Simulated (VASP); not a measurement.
RbCl: single point with PBEsol

The system is RbCl.

```
Rb Cl
1.0
     0.00000    3.31708    3.31708
     3.31708    0.00000    3.31708
     3.31708    3.31708    0.00000
Rb Cl
1 1
Direct
  0.00000 0.00000 0.00000
  0.50000 0.50000 0.50000
```

This cell differs from its parent crystal: volume scaled by 1.04.

```yaml
Program: VASP 6.6.1
Task: single point
Functional: PBEsol
Potentials_or_basis: VASP PAW PBE potentials, release 64 (Rb_sv, Cl)
Cutoff: 500 eV
k_mesh: 7 × 7 × 7
Occupations: fermi-dirac, width 0.05 eV
Spin: no spin polarisation
```

```json
{"Pressure": "-0.6 GPa", "Band gap on the k mesh": "4.78 eV, direct"}
```

Levels at points of the mesh, in eV from the valence-band top:
| k point | band 6 | band 7 | band 8 | band 9 | band 10 | band 11 |
| --- | --- | --- | --- | --- | --- | --- |
| (0.00, 0.00, 0.00) | 0.00 | 0.00 | 0.00 | 4.78 | 7.89 | 7.89 |

It took 14 s on 1 thread of AMD EPYC 9R45 96-Core Processor (Zen 5), with other jobs on the host, peak memory 0.17 GiB.

Caveat: the PAW data sets were made with another functional, which shifts forces and pressure a little. A k mesh can miss the band edges.
